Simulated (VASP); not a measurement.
# YZr2 (R3m) in VASP: a series of runs, part 2 of 2

VASP 6.6.1. Earlier steps stand in the parts before.

**3. Relaxation of cell and atoms, PBE+D3(BJ)**

INCAR reads:

```
SYSTEM = YZr2
ALGO = Fast
EDIFF = 1E-7
EDIFFG = -0.04
ENCUT = 600
GGA = PE
IBRION = 2
ISIF = 3
ISMEAR = 0
IVDW = 12
LASPH = .TRUE.
LCHARG = .FALSE.
LREAL = .FALSE.
LWAVE = .FALSE.
NELM = 80
NSW = 90
PREC = Accurate
SIGMA = 0.1
```

KPOINTS reads:

```
k-points
0
G
  3 3 3
  0 0 0
```

POSCAR reads:

```
YZr2
1.0
    3.1340725200      1.8094576100      4.4263996900
   -3.1340725200      1.8094576100      4.4263996900
    0.0000000000     -3.6189152200      4.4263996900
Y Zr
1 2
Direct
    0.0893427100      0.0893427100      0.0893427100
    0.6666666700      0.6666666700      0.6666666700
    0.3333333300      0.3333333300      0.3333333300
```

Potentials or basis: VASP PAW PBE potentials, release 64 (Y_sv, Zr_sv).

On the command line:

```bash
> cat potpaw_PBE.64/Y_sv/POTCAR potpaw_PBE.64/Zr_sv/POTCAR > POTCAR
> mpirun -np 1 vasp_std > vasp.out
```

OUTCAR:

```text
SYSTEM = YZr2
   EDIFF = 1E-7
   EDIFFG = -0.04
   ENCUT = 600
   GGA = PE
   IBRION = 2
   ISIF = 3
   ISMEAR = 0
   IVDW = 12
   LASPH = .TRUE.
   LREAL = .FALSE.
   NELM = 80
   NSW = 90
   PREC = Accurate
 IVDW          = 12

 ion  position               nearest neighbor table
   1  0.089  0.089  0.089-   3 3.24   2 3.81   2 3.81   2 3.81   3 3.81   3 3.81   3 3.81
   2  0.667  0.667  0.667-   3 3.62   3 3.62   3 3.62   1 3.81   1 3.81   1 3.81
   3  0.333  0.333  0.333-   1 3.24   2 3.62   2 3.62   2 3.62   1 3.81   1 3.81   1 3.81

  LATTYP: Found a trigonal (rhomboedric) cell.
 ALAT       =     5.7174786067
 COS(alpha) =     0.3990491108

  Lattice vectors:

 A1 = (   3.1340725200,   1.8094576100,   4.4263996900)
 A2 = (  -3.1340725200,   1.8094576100,   4.4263996900)
 A3 = (   0.0000000000,  -3.6189152200,   4.4263996900)

Analysis of symmetry for initial positions (statically):
=====================================================================
 Subroutine PRICEL returns:
 Original cell was already a primitive cell.

 Routine SETGRP: Setting up the symmetry group for a
 trigonal (rhombohedral) supercell.

 Subroutine GETGRP returns: Found  6 space group operations
 (whereof  6 operations were pure point group operations)
 out of a pool of 12 trial point group operations.
[... 339 lines left out ...]
--------------------------------------- Ionic step        2  -------------------------------------------

 number of electron      35.0000000 magnetization

------------------------ aborting loop EDIFF was not reached (unconverged)  ----------------------------

 Edisp (eV)   -1.20029

 E8    (eV) :    -0.6252

  FORCE on cell =-STRESS in cart. coord.  units (eV):
  Direction    XX          YY          ZZ          XY          YZ          ZX
  --------------------------------------------------------------------------------------
  -------------------------------------------------------------------------------------
  Total       0.69282     0.69282    -4.49587     0.00000     0.00000     0.00000
  in kB      12.40587    12.40587   -80.50478     0.00000     0.00000     0.00000
  external pressure =      -18.56 kB  Pullay stress =        0.00 kB
[... 210 lines left out ...]
  FREE ENERGIE OF THE ION-ELECTRON SYSTEM (eV)
  ---------------------------------------------------
  free  energy   TOTEN  =       -21.6665752134 eV

  energy  without entropy=      -21.6336743284  energy(sigma->0) =      -21.65012477

[... ionic steps 4 to 19 ...]

--------------------------------------- Ionic step       20  -------------------------------------------

 number of electron      35.0000000 magnetization

------------------------ aborting loop because EDIFF is reached ----------------------------------------
[... 77 lines left out ...]
--------------------------------------- Ionic step       22  -------------------------------------------

 number of electron      35.0000000 magnetization

 Free energy of the ion-electron system (eV)
  ---------------------------------------------------
  ext. energy  EPLUGINS =         0.00000000
  ---------------------------------------------------
  free energy    TOTEN  =       -22.06469154 eV

  energy without entropy =      -22.05296106  energy(sigma->0) =      -22.05882630

 E-fermi :   6.6218     XC(G=0): -10.6241

 val. band max:        6.5637792353   @ k =   0.3333   0.3333  -0.0000
 cond. band min:       6.8536053426   @ k =   0.3333   0.3333  -0.0000
 fundamental gap:      0.2898261072
 Fermi energy:         6.6218288520
[... 176 lines left out ...]
  FREE ENERGIE OF THE ION-ELECTRON SYSTEM (eV)
  ---------------------------------------------------
  free  energy   TOTEN  =       -23.4888758354 eV

  energy  without entropy=      -23.4771453595  energy(sigma->0) =      -23.48301060

 reached required accuracy - stopping structural energy minimisation
```

OSZICAR:

```text
N       E                     dE             d eps       ncg     rms          rms(c)
DAV:   1     0.323541589744E+03    0.32354E+03   -0.18173E+04   252   0.163E+03
DAV:   2     0.889303258543E+01   -0.31465E+03   -0.31135E+03   285   0.423E+02
DAV:   3    -0.165737477418E+02   -0.25467E+02   -0.25109E+02   472   0.836E+01
[... 640 lines left out ...]
RMM:  19    -0.209907780255E+02   -0.33784E-03   -0.36459E-03   352   0.121E-01    0.652E-02
RMM:  20    -0.209910510559E+02   -0.27303E-03   -0.29235E-03   351   0.106E-01    0.726E-02
RMM:  21    -0.209912922501E+02   -0.24119E-03   -0.26020E-03   325   0.943E-02    0.778E-02
RMM:  22    -0.209914821171E+02   -0.18987E-03   -0.20821E-03   334   0.845E-02    0.796E-02
RMM:  23    -0.209916538204E+02   -0.17170E-03   -0.18727E-03   339   0.776E-02    0.786E-02
RMM:  24    -0.209917822530E+02   -0.12843E-03   -0.14914E-03   392   0.745E-02    0.692E-02
RMM:  25    -0.209919055
```

CONTCAR:

```text
YZr2
   1.00000000000000
     2.6886345633351709    1.5522838874901084    3.0046461470819592
    -2.6886345633351709    1.5522838874901084    3.0046461470819592
    -0.0000000000000000   -3.1045677749802167    3.0046461470819592
  Y               Zr
     1     2
Direct
     0.0294616610085785    0.0294616610085785    0.0294616610085785
     0.6906623452979024    0.6906623452979024    0.6906623452979024
     0.3692187036935161    0.3692187036935161    0.3692187036935161

  0.00000000E+00  0.00000000E+00  0.00000000E+00
  0.00000000E+00  0.00000000E+00  0.00000000E+00
  0.00000000E+00  0.00000000E+00  0.00000000E+00
```

Run time: 31 min. Hardware: 1 thread of Intel Xeon 6975P-C (Granite Rapids), shared host; peak memory 0.42 GiB.

What came out:

```yaml
Free_energy: -23.4889 eV
Relaxed_volume: 25.08 Å³/atom
Relaxed_cell: a = 4.320 Å, b = 4.320 Å, c = 4.320 Å, α = 76.97°, β = 76.97°, γ = 76.97°
Space_group_after_relaxing_to_0.1_Å: R-3m (No. 166)
Energy_gained_by_relaxing: 1761.6 meV/atom
Ionic_steps: 22
Pressure_after_relaxing: 0.2 GPa
Largest_force_after_relaxing: 0.023 eV/Å
Band_gap_on_the_k_mesh: zero (an odd number of electrons rules out a gap without spin polarisation)
Dispersion_energy_per_atom: -0.475 eV
```

Forces on the atoms (eV/Å):
```
Y    0.000  0.000  0.023
Zr   0.000  0.000 -0.012
Zr   0.000  0.000 -0.011
```

Step by step:
| step | energy change (eV) | largest force (eV/Å) | pressure (GPa) | volume (Å³) |
| --- | --- | --- | --- | --- |
| 1 | 0.0000 | 1.0282 | -10.49 | 150.61 |
| 2 | -3.4577 | 0.8555 | -1.86 | 89.48 |
| 3 | -3.4625 | 0.7984 | -1.03 | 87.92 |
| 4 | -3.8622 | 1.2546 | -0.30 | 82.30 |
| 5 | -2.3802 | 8.0014 | 21.02 | 64.18 |
| 6 | -3.9660 | 1.7541 | 0.66 | 78.93 |
| 7 | -3.9896 | 2.9206 | 4.12 | 73.88 |
| 8 | -4.0245 | 2.2384 | 2.24 | 76.08 |
| 9 | -4.2578 | 2.4972 | 1.90 | 75.48 |
| 10 | -4.2556 | 3.0491 | 4.80 | 73.02 |
| 11 | -4.4104 | 2.7820 | 2.87 | 74.34 |
| 12 | -4.6999 | 2.1671 | 1.73 | 75.59 |
| 13 | -4.9820 | 2.0679 | -1.72 | 79.39 |
| 14 | -4.9968 | 2.0957 | -1.26 | 78.71 |
| 15 | -5.1502 | 1.3370 | -1.02 | 77.79 |
| 16 | -5.2579 | 0.3537 | -0.34 | 76.21 |
| 17 | -5.2603 | 0.2742 | -0.16 | 75.96 |
| 18 | -5.2829 | 0.1017 | -0.11 | 75.62 |
| 19 | -5.2841 | 0.0914 | -0.06 | 75.52 |
| 20 | -5.2842 | 0.0919 | -0.08 | 75.52 |
| 21 | -5.2846 | 0.0658 | 0.01 | 75.41 |
| 22 | -5.2848 | 0.0226 | 0.17 | 75.24 |

Final structure:
```cif
data_structure
_symmetry_space_group_name_H-M 'P 1'
_symmetry_Int_Tables_number 1
_cell_length_a 4.3204
_cell_length_b 4.3204
_cell_length_c 4.3204
_cell_angle_alpha 76.969
_cell_angle_beta 76.969
_cell_angle_gamma 76.969
_cell_volume 75.24
loop_
_atom_site_label
_atom_site_type_symbol
_atom_site_fract_x
_atom_site_fract_y
_atom_site_fract_z
_atom_site_occupancy
Y1 Y 0.02946 0.02946 0.02946 1
Zr1 Zr 0.69066 0.69066 0.69066 1
Zr2 Zr 0.36922 0.36922 0.36922 1
```

Caveat: the k points lie up to 0.51 Å⁻¹ apart in the final cell, too coarse for converged energies and pressures of a metal; the volume moved by over 15 % at a fixed basis, so the end points are rough.
